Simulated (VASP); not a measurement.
# GeC5N8 (Pm) in VASP: a series of runs

GeC5N8 is run at these levels: PBE; tasks: single point.

Program: VASP 6.6.1. These are calculated values, not measurements. Logs are shortened: lines on timing, memory, paths and dates and some standing lists are left out, and cuts for length are marked.

**1. The cell of the first run**

It takes space group Pm (No. 6, monoclinic). Conventional cell: a = 6.591 Å, b = 2.526 Å, c = 6.710 Å, α = 90.00°, β = 117.26°, γ = 90.00°. Within 2.0 Å of C (site symmetry m) lie 4 N at 1.47 to 1.50 Å. Within 2.0 Å of C (site symmetry m) lie 4 N at 1.46 to 1.66 Å. Within 1.8 Å of C (site symmetry m) lie 4 N at 1.38 to 1.51 Å. Within 2.0 Å of C (site symmetry m) lie 4 N at 1.50 to 1.55 Å. C (site symmetry m) has 4 N at 1.44 to 1.53 Å within 1.9 Å. Within 2.3 Å of Ge (site symmetry m) lie 4 N at 1.74 to 1.81 Å. Within 1.9 Å of N (site symmetry m) lie 3 C at 1.44 to 1.52 Å. Within 2.0 Å of N (site symmetry m) lie 2 C at 1.46 to 1.49 Å and 1 Ge at 1.79 Å.

**2. Single point, PBE**

INCAR reads:

```
SYSTEM = GeC5N8
PREC = Accurate
ENCUT = 520
EDIFF = 1E-6
ISMEAR = -1
SIGMA = 0.02
LREAL = .FALSE.
LASPH = .TRUE.
NELM = 100
ALGO = Normal
ISIF = 2
LWAVE = .FALSE.
LCHARG = .TRUE.
GGA = PE
LELF = .TRUE.
LVHAR = .TRUE.
NBANDS = 50
```

KPOINTS reads:

```
Automatic mesh
0
G
  4 8 4
  0 0 0
```

POSCAR reads:

```
GeC5N8
1.0
    6.9240787568      0.0000000000      0.0675859029
    0.0000000000      2.5255941286      0.0000000000
   -3.4035082745      0.0000000000      5.6446217260
C Ge N
5 1 8
Direct
    0.5686964992      0.5000000000      0.8055824267
    0.7600596842      0.0000000000      0.6079491711
    0.2463988832      0.5000000000      0.4099869726
    0.1770886965      0.5000000000      0.7714821320
    0.4025808466      0.0000000000      0.1878715801
    0.8405720161      0.0000000000      0.2426116728
    0.3194551040      0.5000000000      0.6568276983
    0.6502773130      0.0000000000      0.3505877235
    0.7152974280      0.5000000000      0.6987952283
    0.6199623373      0.0000000000      0.9372111286
    0.0273068047      0.0000000000      0.6807662621
    1.0180642748      0.5000000000      0.2507021420
    0.3367724038      0.0000000000      0.3635821915
    0.3174677086      0.5000000000      0.0360436704
```

Potentials or basis: VASP PAW PBE potentials, release 64 (C, Ge_d, N).

On the command line:

```bash
$ cat potpaw_PBE.64/C/POTCAR potpaw_PBE.64/Ge_d/POTCAR potpaw_PBE.64/N/POTCAR > POTCAR
$ mpirun -np 1 vasp_std > vasp.out
```

OUTCAR:

```text
SYSTEM = GeC5N8
   PREC = Accurate
   ENCUT = 520
   EDIFF = 1E-6
   ISMEAR = -1
   LREAL = .FALSE.
   LASPH = .TRUE.
   NELM = 100
   ISIF = 2
   GGA = PE

 ion  position               nearest neighbor table
   1  0.569  0.500  0.806-  10 1.47  10 1.47   7 1.49   9 1.50
   2  0.760  0.000  0.608-   8 1.46   9 1.50   9 1.50  11 1.66
   3  0.246  0.500  0.410-  12 1.38   7 1.44  13 1.51  13 1.51
   4  0.177  0.500  0.771-  14 1.50   7 1.52  11 1.55  11 1.55
   5  0.403  0.000  0.188-  13 1.44   8 1.49  14 1.53  14 1.53
   6  0.841  0.000  0.243-  12 1.74  12 1.74   8 1.79  10 1.81
   7  0.319  0.500  0.657-   3 1.44   1 1.49   4 1.52
   8  0.650  0.000  0.351-   2 1.46   5 1.49   6 1.79
   9  0.715  0.500  0.699-   2 1.50   2 1.50   1 1.50
  10  0.620  0.000  0.937-   1 1.47   1 1.47   6 1.81
  11  0.027  0.000  0.681-   4 1.55   4 1.55   2 1.66
  12  0.018  0.500  0.251-   3 1.38   6 1.74   6 1.74
  13  0.337  0.000  0.364-   5 1.44   3 1.51   3 1.51
  14  0.317  0.500  0.036-   4 1.50   5 1.53   5 1.53

  LATTYP: Found a simple monoclinic cell.
 ALAT       =     6.5913293807
 B/A-ratio  =     0.3831691580
 C/A-ratio  =     1.0179998949
 COS(beta)  =    -0.4581063036

  Lattice vectors:

 A1 = (  -3.4035082745,   0.0000000000,   5.6446217260)
 A2 = (   0.0000000000,   2.5255941286,   0.0000000000)
 A3 = (  -3.5205704823,   0.0000000000,  -5.7122076289)

Analysis of symmetry for initial positions (statically):
=====================================================================
 Subroutine PRICEL returns:
 Original cell was already a primitive cell.

 Routine SETGRP: Setting up the symmetry group for a
 simple monoclinic supercell.

 Subroutine GETGRP returns: Found  2 space group operations
 (whereof  2 operations were pure point group operations)
 out of a pool of  4 trial point group operations.

The static configuration has the point symmetry C_1h.

Analysis of symmetry for dynamics (positions and initial velocities):
=====================================================================
 Subroutine PRICEL returns:
 Original cell was already a primitive cell.

 Routine SETGRP: Setting up the symmetry group for a
 simple monoclinic supercell.

 Subroutine GETGRP returns: Found  2 space group operations
[... 137 lines left out ...]
   PSTRESS=    0.0 pullay stress
   NELECT =      74.0000    total number of electrons
   NUPDOWN=      -1.0000    fix difference up-down
   EMIN   =  10.00;   EMAX   =-10.00  energy-range for DOS
   EFERMI =   0.00;   METHOD = LEGACY
   ISMEAR =    -1;   SIGMA  =   0.02  broadening in eV -4-tet -1-fermi 0-gaus
   EFERMI_NEDOS =   21; number of points for ismear=-14 and -15
   IALGO  =     38    algorithm
   IMIX   =      4    mixing-type and parameters
     AMIX     =   0.40;   BMIX     =  1.00
     AMIX_MAG =   1.60;   BMIX_MAG =  1.00
  volume/ion in A,a.u.               =       7.09        47.86
  Fermi-wavevector in a.u.,A,eV,Ry     =   1.484280  2.804882 29.974808  2.203086
  Thomas-Fermi vector in A             =   2.597836
   LORBIT       =      0    0 simple, 1 ext, 2 COOP (PROOUT), +10 PAW based schemes
   GGA     = PE    functional components
   LHFCALC =     F    Hartree Fock is set to
   AEXX    =    0.0000 exact exchange contribution
   IVDW    =     0    specifies the selected vdW correction
   LEPSILON=     F    determine dielectric tensor
   LRPA    =     F    only Hartree local field effects (RPA)
 non-spin polarized calculation
  energy-cutoff  :      520.00
  volume of cell :       99.29
 maximum number of plane-waves:      2698
 NGX is ok and might be reduce to    54
   NGX = 25   NGY =  9   NGZ = 25

 number of electron      74.0000003 magnetization

 Free energy of the ion-electron system (eV)
  ---------------------------------------------------
  ext. energy  EPLUGINS =         0.00000000
  ---------------------------------------------------
  free energy    TOTEN  =      -107.34373799 eV

  energy without entropy =     -107.34373799  energy(sigma->0) =     -107.34373799

 E-fermi :   8.7795     XC(G=0): -12.3569

 val. band max:        8.2641011459   @ k =   0.0000   0.0000   0.0000
 cond. band min:      10.6871919585   @ k =   0.0000   0.5000   0.0000
 fundamental gap:      2.4230908126
 Fermi energy:         8.7795170046

 k-point     1 :       0.0000    0.0000    0.0000
  band No.  band energies     occupation
      1     -17.3553      2.00000
      2     -16.9613      2.00000
      3     -16.8915      2.00000
      4     -16.8287      2.00000
      5     -16.7936      2.00000
      6     -15.1938      2.00000
[... 1237 lines left out ...]
     48      16.1119      0.00000
     49      16.5120      0.00000

 [... further k-points ...]

 [bands above 49 left out]

------------------------ aborting loop because EDIFF is reached ----------------------------------------

  FORCE on cell =-STRESS in cart. coord.  units (eV):
  Direction    XX          YY          ZZ          XY          YZ          ZX
  --------------------------------------------------------------------------------------
  -------------------------------------------------------------------------------------
  Total       -0.1151669      0.0576013      0.1403688      0.0000000      0.0000000      0.0091302
  in kB       -1.8583574      0.9294667      2.2650210      0.0000000      0.0000000      0.1473266
  external PRESSURE =       0.4453768 kB  Pullay stress =       0.0000000 kB

 VOLUME and BASIS-vectors are now :
 -----------------------------------------------------------------------------
  energy-cutoff  :      520.00
  volume of cell :       99.29
      direct lattice vectors                 reciprocal lattice vectors
     6.924078757  0.000000000  0.067585903     0.143578508  0.000000000  0.086572788
     0.000000000  2.525594129  0.000000000     0.000000000  0.395946438  0.000000000
    -3.403508275  0.000000000  5.644621726    -0.001719138  0.000000000  0.176123210

 POSITION                                       TOTAL-FORCE (eV/Angst)
 -----------------------------------------------------------------------------------
      1.19589      1.26280      4.58564         0.002043      0.000000      0.001419
      3.19355      0.00000      3.48301         0.026694      0.000000      0.033544
      0.31069      1.26280      2.33087         0.028178      0.000000     -0.000024
     -1.39957      1.26280      4.36669         0.006661      0.000000     -0.005419
      2.14808      0.00000      1.08767         0.015870      0.000000     -0.032526
      4.99446      0.00000      1.42626         0.055119      0.000000     -0.045242
     -0.02359      1.26280      3.72913        -0.015608      0.000000      0.016237
      3.30934      0.00000      2.02288         0.075773      0.000000     -0.040532
      2.57442      1.26280      3.99278        -0.011871      0.000000     -0.000697
      1.10286      0.00000      5.33210         0.017809      0.000000      0.078799
     -2.12792      0.00000      3.84451        -0.025420      0.000000     -0.002575
     -0.72819      1.26280      1.41634        -0.166612      0.000000     -0.014141
      1.09438      0.00000      2.07505        -0.010062      0.000000      0.011469
      2.07550      1.26280      0.22491         0.001424      0.000000     -0.000312
 -----------------------------------------------------------------------------------
    total drift:                               -0.000355      0.000000     -0.000432

  FREE ENERGIE OF THE ION-ELECTRON SYSTEM (eV)
  ---------------------------------------------------
  free  energy   TOTEN  =      -107.3437379939 eV

  energy  without entropy=     -107.3437379939  energy(sigma->0) =     -107.34373799
```

OSZICAR:

```text
N       E                     dE             d eps       ncg     rms          rms(c)
DAV:   1     0.568914575634E+03    0.56891E+03   -0.38578E+04  7182   0.265E+03
DAV:   2    -0.238031642423E+02   -0.59272E+03   -0.55328E+03  6084   0.737E+02
DAV:   3    -0.109671687211E+03   -0.85869E+02   -0.84227E+02  5728   0.161E+02
DAV:   4    -0.114732973903E+03   -0.50613E+01   -0.50268E+01  6736   0.425E+01
DAV:   5    -0.114876236233E+03   -0.14326E+00   -0.14301E+00  6600   0.674E+00    0.197E+01
DAV:   6    -0.107558606067E+03    0.73176E+01   -0.20804E+01  7896   0.338E+01    0.883E+00
DAV:   7    -0.107415143171E+03    0.14346E+00   -0.26582E+00  6320   0.858E+00    0.537E+00
DAV:   8    -0.107350571550E+03    0.64572E-01   -0.34866E-01  7584   0.477E+00    0.122E+00
DAV:   9    -0.107343271013E+03    0.73005E-02   -0.61611E-02  7784   0.197E+00    0.317E-01
DAV:  10    -0.107343547783E+03   -0.27677E-03   -0.10907E-02  6800   0.565E-01    0.173E-01
DAV:  11    -0.107343665300E+03   -0.11752E-03   -0.10991E-03  6200   0.190E-01    0.587E-02
DAV:  12    -0.107343722148E+03   -0.56848E-04   -0.11717E-04  6496   0.703E-02    0.223E-02
DAV:  13    -0.107343736149E+03   -0.14001E-04   -0.21239E-05  6448   0.288E-02    0.572E-03
DAV:  14    -0.107343737763E+03   -0.16138E-05   -0.24966E-06  5104   0.966E-03    0.260E-03
DAV:  15    -0.107343737994E+03   -0.23073E-06   -0.39330E-07  3904   0.424E-03
   1 F= -.10734374E+03 E0= -.10734374E+03  d E =-.223436E-12
```

stdout:

```text
POSCAR found type information on POSCAR C GeN
 POSCAR found :  3 types and      14 ions
 scaLAPACK will be used
 LDA part: xc-table for (Slater+PW92), standard interpolation
 POSCAR, INCAR and KPOINTS ok, starting setup
 FFT: planning ... GRIDC
 FFT: planning ... GRID_SOFT
 FFT: planning ... GRID
 WAVECAR not read
 entering main loop
```

It took 5.1 min on 1 thread of Intel Xeon 8481C, shared host; peak memory 0.33 GiB.

Results:

| Property | Result |
| --- | --- |
| Free energy | -107.3437 eV |
| Pressure | 0.0 GPa |
| Largest force | 0.167 eV/Å |
| Band gap on the k mesh | 2.42 eV (least direct gap 2.52 eV) |

Forces in eV/Å, atoms in the order of the input:
```
C    0.002  0.000  0.001
C    0.027  0.000  0.034
C    0.028  0.000  0.000
C    0.007  0.000 -0.005
C    0.016  0.000 -0.033
Ge   0.055  0.000 -0.045
N   -0.016  0.000  0.016
N    0.076  0.000 -0.041
N   -0.012  0.000 -0.001
N    0.018  0.000  0.079
N   -0.025  0.000 -0.003
N   -0.167  0.000 -0.014
N   -0.010  0.000  0.011
N    0.001  0.000  0.000
```

Stress tensor (GPa, compression positive):
```
-0.19  0.00  0.01
 0.00  0.09  0.00
 0.01  0.00  0.23
```

[end of part 1 of 2]
